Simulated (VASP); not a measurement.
# AlNi3 (R-3m) in VASP: notebook

Runs on AlNi3. Level: PBEsol. Tasks: single point.

All numbers are computed with VASP 6.6.1; they aren't measurements. Logs are shortened: lines on timing, memory, paths and dates and some standing lists are left out, and cuts for length are marked.

**1. The cell of the first run**

It takes space group R-3m (No. 166, trigonal). Conventional cell: a = 3.824 Å, b = 3.824 Å, c = 9.715 Å, α = 90.00°, β = 90.00°, γ = 120.00°. Al (site symmetry -3m) has 14 Ni at 2.35 to 2.74 Å within 3.1 Å. Within 3.1 Å of Ni (site symmetry 3m) lie 4 Al at 2.35 to 2.43 Å and 10 Ni at 2.35 to 2.74 Å. Ni (site symmetry -3m) has 8 Ni at 2.35 to 2.43 Å and 6 Al at 2.74 Å within 3.1 Å.

**2. Single point, PBEsol (10.26 Å³/atom)**

File INCAR:

```
SYSTEM = AlNi3
PREC = Accurate
ENCUT = 520
EDIFF = 1E-6
ISMEAR = 0
SIGMA = 0.15
LREAL = .FALSE.
LASPH = .TRUE.
NELM = 60
ALGO = Fast
ISIF = 2
LWAVE = .FALSE.
LCHARG = .FALSE.
GGA = PS
NBANDS = 24
```

File KPOINTS:

```
regular mesh
0
G
  14 14 14
  0 0 0
```

File POSCAR:

```
AlNi3
1.0
    0.0668853482      2.7711447112      2.7711447112
    2.7711447112      0.0668853482      2.7711447112
    2.7711447112      2.7711447112      0.0668853482
Al Ni
1 3
Direct
    0.5000000000      0.5000000000      0.5000000000
    0.2500000000      0.2500000000      0.2500000000
    0.0000000000      0.0000000000      0.0000000000
    0.7500000000      0.7500000000      0.7500000000
```

Potentials or basis: VASP PAW PBE potentials, release 64 (Al, Ni).

Command:

```
cat potpaw_PBE.64/Al/POTCAR potpaw_PBE.64/Ni/POTCAR > POTCAR
mpirun -np 1 vasp_std > vasp.out
```

OUTCAR:

```text
SYSTEM = AlNi3
   PREC = Accurate
   ENCUT = 520
   EDIFF = 1E-6
   ISMEAR = 0
   LREAL = .FALSE.
   LASPH = .TRUE.
   NELM = 60
   ISIF = 2
   GGA = PS

 ion  position               nearest neighbor table
   1  0.500  0.500  0.500-   2 2.35   2 2.35   2 2.35   4 2.35   4 2.35   4 2.35   4 2.43   2 2.43
                             3 2.74   3 2.74   3 2.74   3 2.74   3 2.74   3 2.74
   2  0.250  0.250  0.250-   3 2.35   3 2.35   3 2.35   1 2.35   1 2.35   1 2.35   3 2.43   1 2.43
                             4 2.74   4 2.74   4 2.74   4 2.74   4 2.74   4 2.74
   3  0.000  0.000  0.000-   4 2.35   4 2.35   4 2.35   2 2.35   2 2.35   2 2.35   4 2.43   2 2.43
                             1 2.74   1 2.74   1 2.74   1 2.74   1 2.74   1 2.74
   4  0.750  0.750  0.750-   1 2.35   1 2.35   1 2.35   3 2.35   3 2.35   3 2.35   3 2.43   1 2.43
                             2 2.74   2 2.74   2 2.74   2 2.74   2 2.74   2 2.74

  LATTYP: Found a trigonal (rhomboedric) cell.
 ALAT       =     3.9195611579
 COS(alpha) =     0.5239837337

  Lattice vectors:

 A1 = (   0.0668853482,   2.7711447112,   2.7711447112)
 A2 = (   2.7711447112,   0.0668853482,   2.7711447112)
 A3 = (   2.7711447112,   2.7711447112,   0.0668853482)

Analysis of symmetry for initial positions (statically):
=====================================================================
 Subroutine PRICEL returns:
 Original cell was already a primitive cell.

 Routine SETGRP: Setting up the symmetry group for a
 trigonal (rhombohedral) supercell.

 Subroutine GETGRP returns: Found 12 space group operations
 (whereof 12 operations were pure point group operations)
 out of a pool of 12 trial point group operations.

The static configuration has the point symmetry D_3d.

Analysis of symmetry for dynamics (positions and initial velocities):
=====================================================================
 Subroutine PRICEL returns:
 Original cell was already a primitive cell.

 Routine SETGRP: Setting up the symmetry group for a
 trigonal (rhombohedral) supercell.

 Subroutine GETGRP returns: Found 12 space group operations
 (whereof 12 operations were pure point group operations)
 out of a pool of 12 trial point group operations.

The dynamic configuration has the point symmetry D_3d.

 Subroutine INISYM returns: Found 12 space group operations
 (whereof 12 operations are pure point group operations),
 and found     1 'primitive' translations

----------------------------------------------------------------------------------------

                                     Primitive cell

  volume of cell :      41.0200

  direct lattice vectors                    reciprocal lattice vectors
     0.066885348  2.771144711  2.771144711    -0.187098229  0.182688787  0.182688787
     2.771144711  0.066885348  2.771144711     0.182688787 -0.187098229  0.182688787
     2.771144711  2.771144711  0.066885348     0.182688787  0.182688787 -0.187098229

  length of vectors
     3.919561158  3.919561158  3.919561158     0.318992371  0.318992371  0.318992371

  position of ions in fractional coordinates (direct lattice)
     0.500000000  0.500000000  0.500000000
     0.250000000  0.250000000  0.250000000
     0.000000000  0.000000000  0.000000000
     0.750000000  0.750000000  0.750000000

  ion indices of the primitive-cell ions
   primitive index   ion index
                 1           1
                 2           2
                 3           3
                 4           4

----------------------------------------------------------------------------------------

 KPOINTS: regular mesh

Automatic generation of k-mesh.
 Grid dimensions read from file:
 generate k-points for:   14   14   14

 Generating k-lattice:

  Cartesian coordinates                     Fractional coordinates (reciprocal lattice)
    -0.013364159  0.013049199  0.013049199     0.071428571  0.000000000  0.000000000
     0.013049199 -0.013364159  0.013049199     0.000000000  0.071428571  0.000000000
     0.013049199  0.013049199 -0.013364159     0.000000000  0.000000000  0.071428571

  Length of vectors
     0.022785169  0.022785169  0.022785169

  Shift w.r.t. Gamma in fractional coordinates (k-lattice)
     0.000000000  0.000000000  0.000000000

 Subroutine IBZKPT returns following result:
 ===========================================

 Found    288 irreducible k-points:

 Following reciprocal coordinates:
            Coordinates               Weight
  0.000000  0.000000  0.000000      1.000000
  0.071429  0.000000  0.000000      6.000000
  0.142857  0.000000 -0.000000      6.000000
  0.214286  0.000000  0.000000      6.000000
  0.285714  0.000000 -0.000000      6.000000
  0.357143  0.000000 -0.000000      6.000000
[... 16 lines left out ...]
  0.214286  0.142857  0.000000     12.000000
  0.285714  0.142857  0.000000     12.000000
 [... further k-points ...]
   k-points           NKPTS =    288   k-points in BZ     NKDIM =    288   number of bands    NBANDS=     24
   number of dos      NEDOS =    301   number of ions     NIONS =      4
   total plane-waves  NPLWV =  27000
   dimension x,y,z NGX =    30 NGY =   30 NGZ =   30
   dimension x,y,z NGXF=    60 NGYF=   60 NGZF=   60
   ions per type =               1   3
   NGX,Y,Z   is equivalent  to a cutoff of  12.72, 12.72, 12.72 a.u.
   NGXF,Y,Z  is equivalent  to a cutoff of  25.45, 25.45, 25.45 a.u.
 SYSTEM =  AlNi3
   PREC   = accura    normal or accurate (medium, high low for compatibility)
   ISTART =      0    job   : 0-new  1-cont  2-samecut
   ICHARG =      2    charge: 1-file 2-atom 10-const
   ISPIN  =      1    spin polarized calculation?
   LNONCOLLINEAR =      F non collinear calculations
   LSORBIT =      F    spin-orbit coupling
   LASPH  =      T    aspherical Exc in radial PAW
   ENCUT  =  520.0 eV  38.22 Ry    6.18 a.u.   7.29  7.29  7.29*2*pi/ulx,y,z
   NELM   =     60;   NELMIN=  2; NELMDL= -5     # of ELM steps
   EDIFF  = 0.1E-05   stopping-criterion for ELM
   LREAL  =      F    real-space projection
   EDIFFG = 0.1E-04   stopping-criterion for IOM
   NSW    =      0    number of steps for IOM
   IBRION =     -1    ionic relax: 0-MD 1-quasi-New 2-CG
   NFREE  =      0    steps in history (QN), initial steepest desc. (CG)
   ISIF   =      2    stress and relaxation
   ISYM   =      2    0-nonsym 1-usesym 2-fastsym
   POTIM  = 0.5000    time-step for ionic-motion
   TEBEG  =    0.0;   TEEND  =   0.0 temperature during run
   PSTRESS=    0.0 pullay stress
   NELECT =      33.0000    total number of electrons
   NUPDOWN=      -1.0000    fix difference up-down
   EMIN   =  10.00;   EMAX   =-10.00  energy-range for DOS
   EFERMI =   0.00;   METHOD = LEGACY
   ISMEAR =     0;   SIGMA  =   0.15  broadening in eV -4-tet -1-fermi 0-gaus
   EFERMI_NEDOS =   21; number of points for ismear=-14 and -15
   IALGO  =     68    algorithm
   IMIX   =      4    mixing-type and parameters
     AMIX     =   0.40;   BMIX     =  1.00
     AMIX_MAG =   1.60;   BMIX_MAG =  1.00
  volume/ion in A,a.u.               =      10.26        69.20
  Fermi-wavevector in a.u.,A,eV,Ry     =   1.522583  2.877264 31.541821  2.318258
  Thomas-Fermi vector in A             =   2.631142
   LORBIT       =      0    0 simple, 1 ext, 2 COOP (PROOUT), +10 PAW based schemes
   GGA     = PS    functional components
   LHFCALC =     F    Hartree Fock is set to
   AEXX    =    0.0000 exact exchange contribution
   IVDW    =     0    specifies the selected vdW correction
   LEPSILON=     F    determine dielectric tensor
   LRPA    =     F    only Hartree local field effects (RPA)
 non-spin polarized calculation
 RMM-DIIS sequential band-by-band and
 Gauss-broadening in eV      SIGMA  =   0.15
  energy-cutoff  :      520.00
  volume of cell :       41.02
 maximum number of plane-waves:      1117
 NGX is ok and might be reduce to    30

 number of electron      32.9999988 magnetization

 Free energy of the ion-electron system (eV)
  ---------------------------------------------------
  ext. energy  EPLUGINS =         0.00000000
  ---------------------------------------------------
  free energy    TOTEN  =       -23.91537510 eV

  energy without entropy =      -23.88745949  energy(sigma->0) =      -23.90141730

 E-fermi :  10.8214     XC(G=0): -13.3485

 val. band max:       10.8047539668   @ k =  -0.4286   0.5000   0.0714
 cond. band min:      10.8218762812   @ k =  -0.4286  -0.4286   0.1429
 fundamental gap:      0.0171223144
 Fermi energy:        10.8214308745

 k-point     1 :       0.0000    0.0000    0.0000
  band No.  band energies     occupation
      1       0.1008      2.00000
      2       6.8035      2.00000
      3       6.8035      2.00000
      4       6.9291      2.00000
      5       7.0290      2.00000
      6       7.0290      2.00000
[... 16 lines left out ...]
     23      18.8178      0.00000
     24      19.8718      0.00000

 k-point     2 :       0.0714    0.0000    0.0000
  band No.  band energies     occupation
      1       0.1823      2.00000
      2       6.7583      2.00000
      3       6.7846      2.00000
      4       6.9652      2.00000
      5       7.0392      2.00000
      6       7.0967      2.00000
[... 16 lines left out ...]
     23      19.0775      0.00000
     24      19.6423      0.00000

 k-point     3 :       0.1429    0.0000   -0.0000
  band No.  band energies     occupation
      1       0.4253      2.00000
      2       6.7183      2.00000
      3       6.7731      2.00000
      4       6.8541      2.00000
      5       7.1921      2.00000
      6       7.2482      2.00000
[... 16 lines left out ...]
     23      19.1789      0.00000
     24      19.4807      0.00000
[... 514 lines left out ...]
 k-point    23 :       0.2143    0.1429    0.0000
  band No.  band energies     occupation
      1       0.8137      2.00000
      2       6.2947      2.00000
      3       7.0053      2.00000
      4       7.0989      2.00000
      5       7.2649      2.00000
      6       7.3475      2.00000
[... 16 lines left out ...]
     23      18.9281      0.00000
     24      20.9775      0.00000

 k-point    24 :       0.2857    0.1429    0.0000
  band No.  band energies     occupation
      1       1.2525      2.00000
      2       6.1513      2.00000
      3       6.9790      2.00000
      4       7.0554      2.00000
      5       7.4219      2.00000
      6       7.4828      2.00000
[... 16 lines left out ...]
     23      18.9600      0.00000
     24      21.1390      0.00000

 [... further k-points ...]

------------------------ aborting loop because EDIFF is reached ----------------------------------------

  FORCE on cell =-STRESS in cart. coord.  units (eV):
  Direction    XX          YY          ZZ          XY          YZ          ZX
  --------------------------------------------------------------------------------------
  -------------------------------------------------------------------------------------
  Total        4.0434828      4.0434828      4.0434828     -1.0958894     -1.0958894     -1.0958894
  in kB      157.9321414    157.9321414    157.9321414    -42.8037350    -42.8037350    -42.8037350
  external PRESSURE =     157.9321414 kB  Pullay stress =       0.0000000 kB

 VOLUME and BASIS-vectors are now :
 -----------------------------------------------------------------------------
  energy-cutoff  :      520.00
  volume of cell :       41.02
      direct lattice vectors                 reciprocal lattice vectors
     0.066885348  2.771144711  2.771144711    -0.187098229  0.182688787  0.182688787
     2.771144711  0.066885348  2.771144711     0.182688787 -0.187098229  0.182688787
     2.771144711  2.771144711  0.066885348     0.182688787  0.182688787 -0.187098229

 POSITION                                       TOTAL-FORCE (eV/Angst)
 -----------------------------------------------------------------------------------
      2.80459      2.80459      2.80459         0.000000      0.000000     -0.000000
      1.40229      1.40229      1.40229        -0.030062     -0.030062     -0.030062
      0.00000      0.00000      0.00000         0.000000      0.000000     -0.000000
      4.20688      4.20688      4.20688         0.030062      0.030062      0.030062
 -----------------------------------------------------------------------------------
    total drift:                                0.000000     -0.000000      0.000000

  FREE ENERGIE OF THE ION-ELECTRON SYSTEM (eV)
  ---------------------------------------------------
  free  energy   TOTEN  =       -23.9153751026 eV

  energy  without entropy=      -23.8874594892  energy(sigma->0) =      -23.90141730
```

Run time: 3.8 min. Hardware: 1 thread of Intel Xeon Platinum 8488C (Sapphire Rapids), shared host; peak memory 0.35 GiB.

What came out:

* Free energy: -23.9154 eV
* Pressure: 15.8 GPa
* Largest force: 0.052 eV/Å
* Band gap on the k mesh: zero (an odd number of electrons rules out a gap without spin polarisation)

Forces on the atoms (eV/Å):
```
Al   0.000  0.000  0.000
Ni  -0.030 -0.030 -0.030
Ni   0.000  0.000  0.000
Ni   0.030  0.030  0.030
```

Stress tensor (GPa, compression positive):
```
15.79 -4.28 -4.28
-4.28 15.79 -4.28
-4.28 -4.28 15.79
```

Caveat: the cell stands under pressure; the PAW data sets were made with another functional, which shifts forces and pressure a little.

**3. Single point, PBEsol (10.61 Å³/atom)**

This run uses another cell than the first one, of 10.61 Å³/atom.

File INCAR:

```
SYSTEM = AlNi3
ALGO = Fast
EDIFF = 1E-6
ENCUT = 520
GGA = PS
ISIF = 2
ISMEAR = 0
LASPH = .True.
LCHARG = .False.
LREAL = .False.
LWAVE = .False.
NBANDS = 24
NELM = 80
PREC = Accurate
SIGMA = 0.15
```

File KPOINTS:

```
k-points
0
Gamma
  14 14 14
  0 0 0
```

File POSCAR:

```
AlNi3
1.0
   -0.0666858116      2.7352390445      2.7352390445
    2.7352390445     -0.0666858116      2.7352390445
    2.7352390445      2.7352390445     -0.0666858116
Al Ni
1 3
Direct
    0.5000000000      0.5000000000      0.5000000000
    0.2500000000      0.2500000000      0.2500000000
    0.0000000000      0.0000000000      0.0000000000
    0.7500000000      0.7500000000      0.7500000000
```

Potentials or basis: VASP PAW PBE potentials, release 64 (Al, Ni).

Command:

```
cat potpaw_PBE.64/Al/POTCAR potpaw_PBE.64/Ni/POTCAR > POTCAR
mpirun -np 1 vasp_std > vasp.out
```

Wall time 2.6 min (1 thread of Intel Xeon 6975P-C (Granite Rapids), shared host); peak memory 0.35 GiB.

The run converged. Its results:

| Quantity | Value |
| --- | --- |
| Free energy | -24.0130 eV |
| Pressure | 7.4 GPa |
| Largest force | 0.054 eV/Å |
| Band gap on the k mesh | zero (an odd number of electrons rules out a gap without spin polarisation) |

Forces in eV/Å, atoms in the order of the input:
```
Al   0.000  0.000  0.000
Ni   0.031  0.031  0.031
Ni   0.000  0.000  0.000
Ni  -0.031 -0.031 -0.031
```

Stress tensor (GPa, compression positive):
```
7.44 4.40 4.40
4.40 7.44 4.40
4.40 4.40 7.44
```

Levels at points of the mesh, in eV from the Fermi level:
| k point | band 14 | band 15 | band 16 | band 17 | band 18 | band 19 |
| --- | --- | --- | --- | --- | --- | --- |
| (0.00, 0.00, 0.00) | -0.59 | -0.54 | -0.54 | 5.39 | 5.39 | 5.81 |
| (0.50, 0.00, 0.00) | -0.62 | -0.53 | -0.48 | -0.15 | 4.44 | 4.50 |
| (0.50, 0.50, 0.00) | -0.79 | -0.62 | -0.41 | -0.39 | -0.33 | -0.03 |
| (0.50, 0.50, 0.50) | -0.74 | -0.48 | -0.48 | -0.15 | 4.20 | 4.20 |

Caveat: the cell stands under pressure; the PAW data sets were made with another functional, which shifts forces and pressure a little. Spin polarisation is off, so any magnetic state and its effect on volume and gap are missing.
